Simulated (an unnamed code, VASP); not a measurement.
# LaB6 in VASP and in the unnamed code

```
La B
1.0
     4.15234    0.00000    0.00000
     0.00000    4.15234    0.00000
     0.00000    0.00000    4.15234
La B
1 6
Direct
  0.00000 0.00000 0.00000
  0.20008 0.50000 0.50000
  0.79992 0.50000 0.50000
  0.50000 0.50000 0.20008
  0.50000 0.50000 0.79992
  0.50000 0.20008 0.50000
  0.50000 0.79992 0.50000
```

Alike in both runs: task single point; functional r2SCAN; k mesh 8 × 8 × 8; occupations gaussian, width 0.05 eV; no spin polarisation; Hubbard terms La f U = 5.0 eV.

|  | VASP | unnamed code |
| --- | --- | --- |
| version | VASP 6.6.1 | unnamed code |
| potentials or method | VASP PAW PBE potentials, release 64 (La, B) | scalar-relativistic, plane waves, PAW |
| plane-wave cutoff (eV) | 520 | 500 |
| valence electrons in the cell | 29 | 29 |

The unnamed code gave:

```
pressure (GPa)                     : 1.1
rms of the force components (eV/Å) : 0.037
```

Question: Estimate VASP's values.

Answer: Pressure (GPa): 1.3; rms of the force components (eV/Å): 0.020.

VASP's potentials were made for PBE, not for r2SCAN. The programs project onto different local orbitals, so the same U acts differently, and such runs can settle in different states. Atom by atom the forces differ by 0.016 eV/Å (rms over components). The unnamed code's warnings: filled band counts differ across k points, stress scf threshold loose.

Neither program's run includes spin-orbit coupling.

Cost of the runs:

- unnamed code: 3.1 s of wall time on 4 threads of an Arm Neoverse V2, started by `dft run input.yaml --threads 4 --pin off --max-ram 8192MiB --backend cpu --events-out ev --progress --plain --runs-dir out`.

Each time is that of a single run on a shared host, so it is rough. A run may also have computed things that aren't shown. The unnamed code was a development build.
